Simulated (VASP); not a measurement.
# NiO (Fm-3m) in VASP: single point with LDA+U

Aim: the single point of NiO with LDA+U.

Everything below comes from runs of VASP 6.6.1. Logs are shortened: lines on timing, memory, paths and dates and some standing lists are left out, and cuts for length are marked.

## (1) The cell of the first run

Symmetry: Fm-3m, No. 225, cubic system. The conventional cell has a = 4.183 Å, b = 4.183 Å, c = 4.183 Å, α = 90.00°, β = 90.00°, γ = 90.00°. Ni (site symmetry m-3m) has 6 O at 2.09 Å within 2.8 Å. Within 2.8 Å of O (site symmetry m-3m) lie 6 Ni at 2.09 Å.

## (2) Single point, LDA+U

INCAR

```
SYSTEM = NiO
  PREC = Accurate
  ENCUT = 520
  EDIFF = 1E-6
  ISMEAR = 0
  SIGMA = 0.05
  LREAL = .False.
  LASPH = .True.
  NELM = 150
  ALGO = Normal
  ISIF = 2
  LWAVE = .False.
  LCHARG = .True.
  LMAXMIX = 4
  LDAU = .True.
  LDAUTYPE = 1
  LDAUL = 2 -1
  LDAUU = 5 0
  LDAUJ = 0.9 0
  LDAUPRINT = 1
  LELF = .True.
  LVHAR = .True.
  NBANDS = 24
```

KPOINTS

```
regular mesh
0
Gamma
  8 8 8
  0 0 0
```

POSCAR

```
NiO
1.0
    0.0000000000      2.0913095100      2.0913095100
    2.0913095100      0.0000000000      2.0913095100
    4.1826190200      4.1826190200      0.0000000000
Ni O
2 2
Direct
    0.0000000000      0.0000000000      0.0000000000
    0.0000000000      0.0000000000      0.5000000000
    0.5000000000      0.5000000000      0.2500000000
    0.5000000000      0.5000000000      0.7500000000
```

Potentials or basis: VASP PAW LDA potentials, release 64 (Ni, O).

The run is started by

```bash
$ cat potpaw_LDA.64/Ni/POTCAR potpaw_LDA.64/O/POTCAR > POTCAR
$ mpirun -np 1 vasp_std > vasp.out
```

OUTCAR:

```text
SYSTEM = NiO
   PREC = Accurate
   ENCUT = 520
   EDIFF = 1E-6
   ISMEAR = 0
   LREAL = .False.
   LASPH = .True.
   NELM = 150
   ISIF = 2

 ion  position               nearest neighbor table
   1  0.000  0.000  0.000-   4 2.09   3 2.09   4 2.09   3 2.09   4 2.09   3 2.09   2 2.96   2 2.96
                             2 2.96   2 2.96   2 2.96   2 2.96
   2  0.000  0.000  0.500-   3 2.09   3 2.09   4 2.09   3 2.09   4 2.09   4 2.09   1 2.96   1 2.96
                             1 2.96   1 2.96   1 2.96   1 2.96
   3  0.500  0.500  0.250-   1 2.09   1 2.09   2 2.09   1 2.09   2 2.09   2 2.09
   4  0.500  0.500  0.750-   2 2.09   1 2.09   2 2.09   1 2.09   2 2.09   1 2.09

  LATTYP: Found a trigonal (rhomboedric) cell.
 ALAT       =     5.1226411937
 COS(alpha) =     0.8333333333

  Lattice vectors:

 A1 = (   4.1826190200,   2.0913095100,  -2.0913095100)
 A2 = (   2.0913095100,   2.0913095100,  -4.1826190200)
 A3 = (   2.0913095100,   4.1826190200,  -2.0913095100)

Analysis of symmetry for initial positions (statically):
=====================================================================
 Subroutine PRICEL returns following result:

  LATTYP: Found a face centered cubic cell.
 ALAT       =     4.1826190200

  Lattice vectors:

 A1 = (   0.0000000000,   2.0913095100,   2.0913095100)
 A2 = (   2.0913095100,   0.0000000000,   2.0913095100)
 A3 = (   2.0913095100,   2.0913095100,   0.0000000000)

   2 primitive cells build up your supercell.

 Routine SETGRP: Setting up the symmetry group for a
 trigonal (rhombohedral) supercell.

 Subroutine GETGRP returns: Found 12 space group operations
 (whereof 12 operations were pure point group operations)
 out of a pool of 12 trial point group operations.

The static configuration has the point symmetry D_3d.

Analysis of symmetry for dynamics (positions and initial velocities):
=====================================================================
 Subroutine PRICEL returns following result:

  LATTYP: Found a face centered cubic cell.
 ALAT       =     4.1826190200

  Lattice vectors:

 A1 = (   0.0000000000,   2.0913095100,   2.0913095100)
[... 188 lines left out ...]
atom =   2  type =  1  l = 2

 onsite density matrix

spin component  1

  0.9682  0.0000 -0.0001  0.0000 -0.0000
  0.0000  0.9682 -0.0000 -0.0000  0.0001
 -0.0001 -0.0000  0.6730 -0.0000 -0.0000
  0.0000 -0.0000 -0.0000  0.9682 -0.0001
 -0.0000  0.0001 -0.0000 -0.0001  0.6730

spin component  2

  0.9682  0.0000 -0.0001  0.0000 -0.0000
  0.0000  0.9682 -0.0000 -0.0000  0.0001
 -0.0001 -0.0000  0.6730 -0.0000 -0.0000
  0.0000 -0.0000 -0.0000  0.9682 -0.0001
 -0.0000  0.0001 -0.0000 -0.0001  0.6730

 occupancies and eigenvectors

  o =  0.6730  v =  0.0003  0.0001  0.9460  0.0002  0.3243  0.0000  0.0000  0.0000  0.0000  0.0000      0.0000  0.0000  0.0000  0.0000  0.0000  0.0000  0.0000  0.0000  0.0000  0.0000
  o =  0.6730  v =  0.0000  0.0000  0.0000  0.0000  0.0000  0.0003  0.0001  0.9460  0.0002  0.3243      0.0000  0.0000  0.0000  0.0000  0.0000  0.0000  0.0000  0.0000  0.0000  0.0000
  o =  0.6730  v =  0.0001  0.0003  0.3243 -0.0002 -0.9460  0.0000  0.0000  0.0000  0.0000  0.0000      0.0000  0.0000  0.0000  0.0000  0.0000  0.0000  0.0000  0.0000  0.0000  0.0000
  o =  0.6730  v =  0.0000  0.0000  0.0000  0.0000  0.0000  0.0001  0.0003  0.3243 -0.0002 -0.9460      0.0000  0.0000  0.0000  0.0000  0.0000  0.0000  0.0000  0.0000  0.0000  0.0000
  o =  0.9682  v =  0.0000  0.0000  0.0000  0.0000  0.0000  0.5774 -0.5774 -0.0000 -0.5774  0.0000      0.0000  0.0000  0.0000  0.0000  0.0000  0.0000  0.0000  0.0000  0.0000  0.0000
  o =  0.9682  v =  0.5774 -0.5774 -0.0000 -0.5774  0.0000  0.0000  0.0000  0.0000  0.0000  0.0000      0.0000  0.0000  0.0000  0.0000  0.0000  0.0000  0.0000  0.0000  0.0000  0.0000
  o =  0.9682  v =  0.0000  0.0000  0.0000  0.0000  0.0000 -0.8157 -0.3770  0.0003 -0.4387  0.0000      0.0000  0.0000  0.0000  0.0000  0.0000  0.0000  0.0000  0.0000  0.0000  0.0000
  o =  0.9682  v = -0.8157 -0.3770  0.0003 -0.4387  0.0000  0.0000  0.0000  0.0000  0.0000  0.0000      0.0000  0.0000  0.0000  0.0000  0.0000  0.0000  0.0000  0.0000  0.0000  0.0000
  o =  0.9682  v =  0.0356  0.7243 -0.0000 -0.6886  0.0003  0.0000  0.0000  0.0000  0.0000  0.0000      0.0000  0.0000  0.0000  0.0000  0.0000  0.0000  0.0000  0.0000  0.0000  0.0000
  o =  0.9682  v =  0.0000  0.0000  0.0000  0.0000  0.0000  0.0356  0.7243 -0.0000 -0.6886  0.0003      0.0000  0.0000  0.0000  0.0000  0.0000  0.0000  0.0000  0.0000  0.0000  0.0000

 number of electron      32.0000011 magnetization

 Free energy of the ion-electron system (eV)
  ---------------------------------------------------
  ext. energy  EPLUGINS =         0.00000000
  ---------------------------------------------------
  free energy    TOTEN  =       -21.93364025 eV

  energy without entropy =      -21.92569378  energy(sigma->0) =      -21.92966701

 E-fermi :   7.0844     XC(G=0): -13.1232

 val. band max:        7.0755792543   @ k =  -0.1250  -0.1250   0.2500
 cond. band min:       7.0851687885   @ k =  -0.1250   0.3750   0.1250
 fundamental gap:      0.0095895342
 Fermi energy:         7.0843922305

 k-point     1 :       0.0000    0.0000    0.0000
  band No.  band energies     occupation
      1     -12.7908      2.00000
      2     -11.4044      2.00000
      3      -1.0102      2.00000
      4       1.6663      2.00000
      5       1.6663      2.00000
      6       4.0968      2.00000
[... 637 lines left out ...]
     23      18.8272      0.00000
     24      21.0998      0.00000

 [... further k-points ...]
[... 5 lines left out ...]
  --------------------------------------------------------------------------------------
  -------------------------------------------------------------------------------------
  Total       -6.1471683     -6.1471683     -6.1471683     -0.0022287      0.0022287      0.0022287
  in kB     -269.1973356   -269.1973356   -269.1973356     -0.0976015      0.0976015      0.0976015
  external PRESSURE =    -269.1973356 kB  Pullay stress =       0.0000000 kB

 VOLUME and BASIS-vectors are now :
 -----------------------------------------------------------------------------
  energy-cutoff  :      520.00
  volume of cell :       36.59
      direct lattice vectors                 reciprocal lattice vectors
     0.000000000  2.091309510  2.091309510    -0.239084649  0.239084649  0.239084649
     2.091309510  0.000000000  2.091309510     0.239084649 -0.239084649  0.239084649
     4.182619020  4.182619020  0.000000000     0.119542324  0.119542324 -0.119542324

 POSITION                                       TOTAL-FORCE (eV/Angst)
 -----------------------------------------------------------------------------------
      0.00000      0.00000      0.00000        -0.000000     -0.000000      0.000000
      2.09131      2.09131      0.00000         0.000000      0.000000     -0.000000
      2.09131      2.09131      2.09131         0.000000      0.000000      0.000000
      4.18262      4.18262      2.09131        -0.000000     -0.000000     -0.000000
 -----------------------------------------------------------------------------------
    total drift:                                0.000000     -0.000000     -0.000000

  FREE ENERGIE OF THE ION-ELECTRON SYSTEM (eV)
  ---------------------------------------------------
  free  energy   TOTEN  =       -21.9336402477 eV

  energy  without entropy=      -21.9256937773  energy(sigma->0) =      -21.92966701
```

It took 37 s on 1 thread of AMD EPYC 9R45 (Zen 5), shared host; peak memory 0.15 GiB.

Results:

| Quantity | Value |
| --- | --- |
| Free energy | -21.9336 eV |
| Pressure | -26.9 GPa |
| Band gap on the k mesh | zero (band 16 reaches 7.25 eV, above the bottom of band 17 at 6.76 eV) |

Levels at points of the mesh, in eV from the Fermi level:
```
           k point  band 14  band 15  band 16  band 17  band 18  band 19
(0.00, 0.00, 0.00)    -1.67    -1.67    -1.62     1.27     1.27     2.01
(0.50, 0.00, 0.00)    -1.62    -1.28    -0.72     1.27     1.27     5.96
(0.00, 0.00, 0.50)    -2.15     0.16     0.16     0.16     0.16     4.61
(0.50, 0.00, 0.50)    -1.76     0.05     0.05     0.06     0.06     7.82
```

Eigenvalues of the final occupation matrices:
| site | spin | trace | eigenvalues |
| --- | --- | --- | --- |
| site 1 d | 1 | 4.25 | 0.67 0.67 0.97 0.97 0.97 |
| site 1 d | 2 | 4.25 | 0.67 0.67 0.97 0.97 0.97 |
| site 2 d | 1 | 4.25 | 0.67 0.67 0.97 0.97 0.97 |
| site 2 d | 2 | 4.25 | 0.67 0.67 0.97 0.97 0.97 |

Caveat: the run has no spin polarisation; U without spin polarisation on a metal has little footing.
